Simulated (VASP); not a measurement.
# SnBiO2 (P-3m1) in VASP: single point with PBE

Aim: the single point of SnBiO2 with PBE.

Program: VASP 6.6.1. These are calculated values, not measurements. Logs are shortened: lines on timing, memory, paths and dates and some standing lists are left out, and cuts for length are marked.

### Step 1. The cell of the first run

It takes space group P-3m1 (No. 164, trigonal). Conventional cell: a = 3.454 Å, b = 3.454 Å, c = 7.115 Å, α = 90.00°, β = 90.00°, γ = 120.00°. Within 3.9 Å of Sn (site symmetry -3m) lie 6 O at 2.96 Å and 6 Sn at 3.45 Å and 2 Bi at 3.56 Å. Within 3.2 Å of Bi (site symmetry -3m) lie 6 O at 2.42 Å. O (site symmetry 3m) has 3 Bi at 2.42 Å and 3 Sn at 2.96 Å within 3.2 Å.

The cell was generated, and may not be a known phase.

### Step 2. Single point, PBE

INCAR reads:

```
PREC     = Accurate       # precision mode
ENCUT    = 600            # plane-wave cutoff, eV
EDIFF    = 1E-6           # SCF threshold, eV
ISMEAR   = 0              # smearing method
SIGMA    = 0.2            # smearing width, eV
LREAL    = False          # projectors in reciprocal space
LASPH    = True           # aspherical terms in the spheres
NELM     = 120            # most SCF steps
ALGO     = Normal         # electronic algorithm
ISIF     = 2              # what is computed and relaxed
LWAVE    = False          # write WAVECAR
LCHARG   = True           # write CHGCAR
GGA      = PE             # functional
LELF     = True           # ELF
LVHAR    = True         
NBANDS   = 28             # bands
GGA_COMPAT= False
```

KPOINTS reads:

```
regular mesh
0
Gamma
  6 6 3
```

POSCAR reads:

```
SnBiO2
1.0
    3.4538609188      0.0000000000      0.0000000000
   -1.7269304594      2.9911312969      0.0000000000
    0.0000000000      0.0000000000      7.1153431282
Sn Bi O
1 1 2
Direct
    0.0000000000      0.0000000000      0.5000000000
    0.0000000000      0.0000000000      0.0000000000
    0.3333333333      0.6666666667      0.1932352235
    0.6666666667      0.3333333333      0.8067647765
```

Potentials or basis: VASP PAW PBE potentials, release 64 (Sn_d, Bi_d, O).

Started as:

```console
$ cat potpaw_PBE.64/Sn_d/POTCAR potpaw_PBE.64/Bi_d/POTCAR potpaw_PBE.64/O/POTCAR > POTCAR
$ mpirun -np 1 vasp_std > vasp.out
```

OUTCAR:

```text
PREC = Accurate
   ENCUT = 600
   EDIFF = 1E-6
   ISMEAR = 0
   LREAL = False
   LASPH = True
   NELM = 120
   ISIF = 2
   GGA = PE

 ion  position               nearest neighbor table
   1  0.000  0.000  0.500-   2 3.56   2 3.56
   2  0.000  0.000  0.000-   3 2.42   4 2.42   4 2.42   3 2.42   4 2.42   3 2.42   1 3.56   1 3.56

   3  0.333  0.667  0.193-   2 2.42   2 2.42   2 2.42
   4  0.667  0.333  0.807-   2 2.42   2 2.42   2 2.42

  LATTYP: Found a hexagonal cell.
 ALAT       =     3.4538609188
 C/A-ratio  =     2.0601128116

  Lattice vectors:

 A1 = (   3.4538609188,   0.0000000000,   0.0000000000)
 A2 = (  -1.7269304594,   2.9911312969,   0.0000000000)
 A3 = (   0.0000000000,   0.0000000000,   7.1153431282)

Analysis of symmetry for initial positions (statically):
=====================================================================
 Subroutine PRICEL returns:
 Original cell was already a primitive cell.

 Routine SETGRP: Setting up the symmetry group for a
 hexagonal supercell.

 Subroutine GETGRP returns: Found 12 space group operations
 (whereof 12 operations were pure point group operations)
 out of a pool of 24 trial point group operations.

The static configuration has the point symmetry D_3d.

Analysis of symmetry for dynamics (positions and initial velocities):
=====================================================================
 Subroutine PRICEL returns:
 Original cell was already a primitive cell.

 Routine SETGRP: Setting up the symmetry group for a
 hexagonal supercell.

 Subroutine GETGRP returns: Found 12 space group operations
 (whereof 12 operations were pure point group operations)
 out of a pool of 24 trial point group operations.

The dynamic configuration has the point symmetry D_3d.

 Subroutine INISYM returns: Found 12 space group operations
 (whereof 12 operations are pure point group operations),
 and found     1 'primitive' translations

----------------------------------------------------------------------------------------

                                     Primitive cell

  volume of cell :      73.5083

  direct lattice vectors                    reciprocal lattice vectors
     3.453860919  0.000000000  0.000000000     0.289531056  0.167160833  0.000000000
    -1.726930459  2.991131297  0.000000000     0.000000000  0.334321667  0.000000000
     0.000000000  0.000000000  7.115343128     0.000000000  0.000000000  0.140541360

  length of vectors
     3.453860919  3.453860919  7.115343128     0.334321667  0.334321667  0.140541360

  position of ions in fractional coordinates (direct lattice)
     0.000000000  0.000000000  0.500000000
     0.000000000  0.000000000  0.000000000
     0.333333333  0.666666667  0.193235223
     0.666666667  0.333333333  0.806764777

  ion indices of the primitive-cell ions
   primitive index   ion index
                 1           1
                 2           2
                 3           3
                 4           4

----------------------------------------------------------------------------------------

 KPOINTS: regular mesh

Automatic generation of k-mesh.
 Grid dimensions read from file:
 generate k-points for:    6    6    3

 Generating k-lattice:

  Cartesian coordinates                     Fractional coordinates (reciprocal lattice)
     0.048255176  0.027860139  0.000000000     0.166666667  0.000000000  0.000000000
     0.000000000  0.055720278  0.000000000     0.000000000  0.166666667  0.000000000
     0.000000000  0.000000000  0.046847120     0.000000000  0.000000000  0.333333333

  Length of vectors
     0.055720278  0.055720278  0.046847120

  Shift w.r.t. Gamma in fractional coordinates (k-lattice)
     0.000000000  0.000000000  0.000000000

 Subroutine IBZKPT returns following result:
 ===========================================

 Found     17 irreducible k-points:

 Following reciprocal coordinates:
            Coordinates               Weight
  0.000000  0.000000  0.000000      1.000000
  0.166667 -0.000000  0.000000      6.000000
  0.333333  0.000000  0.000000      6.000000
  0.500000 -0.000000  0.000000      3.000000
  0.166667  0.166667  0.000000      6.000000
  0.333333  0.166667  0.000000     12.000000
[... 9 lines left out ...]
 -0.166667  0.500000  0.333333     12.000000
  0.333333  0.333333  0.333333      4.000000
   k-points           NKPTS =     17   k-points in BZ     NKDIM =     17   number of bands    NBANDS=     28
   number of dos      NEDOS =    301   number of ions     NIONS =      4
   total plane-waves  NPLWV =  47040
   dimension x,y,z NGX =    28 NGY =   28 NGZ =   60
   dimension x,y,z NGXF=    56 NGYF=   56 NGZF=  120
   ions per type =               1   1   2
   NGX,Y,Z   is equivalent  to a cutoff of  13.48, 13.48, 14.02 a.u.
   NGXF,Y,Z  is equivalent  to a cutoff of  26.95, 26.95, 28.04 a.u.
 SYSTEM =  unknown system
   PREC   = accura    normal or accurate (medium, high low for compatibility)
   ISTART =      0    job   : 0-new  1-cont  2-samecut
   ICHARG =      2    charge: 1-file 2-atom 10-const
   ISPIN  =      1    spin polarized calculation?
   LNONCOLLINEAR =      F non collinear calculations
   LSORBIT =      F    spin-orbit coupling
   LASPH  =      T    aspherical Exc in radial PAW
   ENCUT  =  600.0 eV  44.10 Ry    6.64 a.u.   6.90  6.90 14.21*2*pi/ulx,y,z
   NELM   =    120;   NELMIN=  2; NELMDL= -5     # of ELM steps
   EDIFF  = 0.1E-05   stopping-criterion for ELM
   LREAL  =      F    real-space projection
   EDIFFG = 0.1E-04   stopping-criterion for IOM
   NSW    =      0    number of steps for IOM
   IBRION =     -1    ionic relax: 0-MD 1-quasi-New 2-CG
   NFREE  =      0    steps in history (QN), initial steepest desc. (CG)
   ISIF   =      2    stress and relaxation
   ISYM   =      2    0-nonsym 1-usesym 2-fastsym
   POTIM  = 0.5000    time-step for ionic-motion
   TEBEG  =    0.0;   TEEND  =   0.0 temperature during run
   PSTRESS=    0.0 pullay stress
   NELECT =      41.0000    total number of electrons
   NUPDOWN=      -1.0000    fix difference up-down
   EMIN   =  10.00;   EMAX   =-10.00  energy-range for DOS
   EFERMI =   0.00;   METHOD = LEGACY
   ISMEAR =     0;   SIGMA  =   0.20  broadening in eV -4-tet -1-fermi 0-gaus
   EFERMI_NEDOS =   21; number of points for ismear=-14 and -15
   IALGO  =     38    algorithm
   IMIX   =      4    mixing-type and parameters
     AMIX     =   0.40;   BMIX     =  1.00
     AMIX_MAG =   1.60;   BMIX_MAG =  1.00
  volume/ion in A,a.u.               =      18.38       124.01
  Fermi-wavevector in a.u.,A,eV,Ry     =   1.347589  2.546574 24.708120  1.815996
  Thomas-Fermi vector in A             =   2.475327
   LORBIT       =      0    0 simple, 1 ext, 2 COOP (PROOUT), +10 PAW based schemes
   GGA     = PE    functional components
   LHFCALC =     F    Hartree Fock is set to
   AEXX    =    0.0000 exact exchange contribution
   IVDW    =     0    specifies the selected vdW correction
   LEPSILON=     F    determine dielectric tensor
   LRPA    =     F    only Hartree local field effects (RPA)
 non-spin polarized calculation
 Gauss-broadening in eV      SIGMA  =   0.20
  energy-cutoff  :      600.00
  volume of cell :       73.51
 maximum number of plane-waves:      2470
   NGX = 13   NGY = 13   NGZ = 29

 number of electron      41.0000014 magnetization

 Free energy of the ion-electron system (eV)
  ---------------------------------------------------
  ext. energy  EPLUGINS =         0.00000000
  ---------------------------------------------------
  free energy    TOTEN  =       -20.34438943 eV

  energy without entropy =      -20.33315194  energy(sigma->0) =      -20.33877069

 E-fermi :   6.9900     XC(G=0): -10.4252

 val. band max:        6.7937641682   @ k =  -0.1667   0.5000   0.3333
 cond. band min:       7.1346107524   @ k =   0.3333   0.3333   0.0000
 fundamental gap:      0.3408465842
 Fermi energy:         6.9900255212

 k-point     1 :       0.0000    0.0000    0.0000
  band No.  band energies     occupation
      1     -16.3163      2.00000
      2     -16.2978      2.00000
      3     -16.2978      2.00000
      4     -16.1679      2.00000
      5     -16.1679      2.00000
      6     -14.8854      2.00000
[... 20 lines left out ...]
     27      14.9924      0.00000
     28      17.7784      0.00000

 k-point     2 :       0.1667   -0.0000    0.0000
  band No.  band energies     occupation
      1     -16.3290      2.00000
      2     -16.2805      2.00000
      3     -16.2560      2.00000
      4     -16.2144      2.00000
      5     -16.1740      2.00000
      6     -14.8703      2.00000
[... 20 lines left out ...]
     27      15.1862      0.00000
     28      15.7973      0.00000

 k-point     3 :       0.3333    0.0000    0.0000
  band No.  band energies     occupation
      1     -16.4074      2.00000
      2     -16.2835      2.00000
      3     -16.2135      2.00000
      4     -16.1902      2.00000
      5     -16.1668      2.00000
      6     -14.8477      2.00000
[... 20 lines left out ...]
     27      13.6316      0.00000
     28      16.1259      0.00000

 k-point     4 :       0.5000   -0.0000    0.0000
  band No.  band energies     occupation
      1     -16.4546      2.00000
      2     -16.3056      2.00000
      3     -16.1945      2.00000
      4     -16.1831      2.00000
      5     -16.1254      2.00000
      6     -14.8415      2.00000
[... 361 lines left out ...]
     27      14.9738      0.00000
     28      15.9455      0.00000

 k-point    16 :      -0.1667    0.5000    0.3333
  band No.  band energies     occupation
      1     -16.3978      2.00000
      2     -16.2800      2.00000
      3     -16.2231      2.00000
      4     -16.2081      2.00000
      5     -16.1582      2.00000
      6     -14.8303      2.00000
[... 20 lines left out ...]
     27      14.9392      0.00000
     28      15.8784      0.00000

 k-point    17 :       0.3333    0.3333    0.3333
  band No.  band energies     occupation
      1     -16.3118      2.00000
      2     -16.3118      2.00000
      3     -16.2248      2.00000
      4     -16.2248      2.00000
      5     -16.2009      2.00000
      6     -14.8154      2.00000
[... 20 lines left out ...]
     27      15.7811      0.00000
     28      15.7811      0.00000

------------------------ aborting loop because EDIFF is reached ----------------------------------------

  FORCE on cell =-STRESS in cart. coord.  units (eV):
  Direction    XX          YY          ZZ          XY          YZ          ZX
  --------------------------------------------------------------------------------------
  -------------------------------------------------------------------------------------
  Total        0.0262343      0.0262343      0.0377147      0.0000000     -0.0000000     -0.0000000
  in kB        0.5717997      0.5717997      0.8220254      0.0000000     -0.0000000     -0.0000000
  external PRESSURE =       0.6552083 kB  Pullay stress =       0.0000000 kB

 VOLUME and BASIS-vectors are now :
 -----------------------------------------------------------------------------
  energy-cutoff  :      600.00
  volume of cell :       73.51
      direct lattice vectors                 reciprocal lattice vectors
     3.453860919  0.000000000  0.000000000     0.289531056  0.167160833  0.000000000
    -1.726930459  2.991131297  0.000000000     0.000000000  0.334321667  0.000000000
     0.000000000  0.000000000  7.115343128     0.000000000  0.000000000  0.140541360

 POSITION                                       TOTAL-FORCE (eV/Angst)
 -----------------------------------------------------------------------------------
      0.00000      0.00000      3.55767         0.000000      0.000000      0.000000
      0.00000      0.00000      0.00000        -0.000000      0.000000      0.000000
     -0.00000      1.99409      1.37493         0.000000     -0.000000      0.041056
      1.72693      0.99704      5.74041        -0.000000      0.000000     -0.041056
 -----------------------------------------------------------------------------------
    total drift:                               -0.000000      0.000000      0.000000

  FREE ENERGIE OF THE ION-ELECTRON SYSTEM (eV)
  ---------------------------------------------------
  free  energy   TOTEN  =       -20.3443894310 eV

  energy  without entropy=      -20.3331519394  energy(sigma->0) =      -20.33877069
```

It took 100 s on 1 thread of Intel Xeon (Emerald Rapids), shared host; peak memory 0.22 GiB.

What came out:

| Item | Value |
| --- | --- |
| Free energy | -20.3444 eV |
| Pressure | 0.1 GPa |
| Largest force | 0.041 eV/Å |
| Band gap on the k mesh | zero (an odd number of electrons rules out a gap without spin polarisation) |

Forces in eV/Å, atoms in the order of the input:
```
Sn   0.000  0.000  0.000
Bi   0.000  0.000  0.000
O    0.000  0.000  0.041
O    0.000  0.000 -0.041
```

Caveat: spin-orbit coupling is left out, which moves the levels of the heavy elements; an odd number of electrons without spin polarisation forces a metal; a magnetic or distorted state may lie lower.

The gap in the log of VASP goes by the Fermi energy; the results here count the filled bands.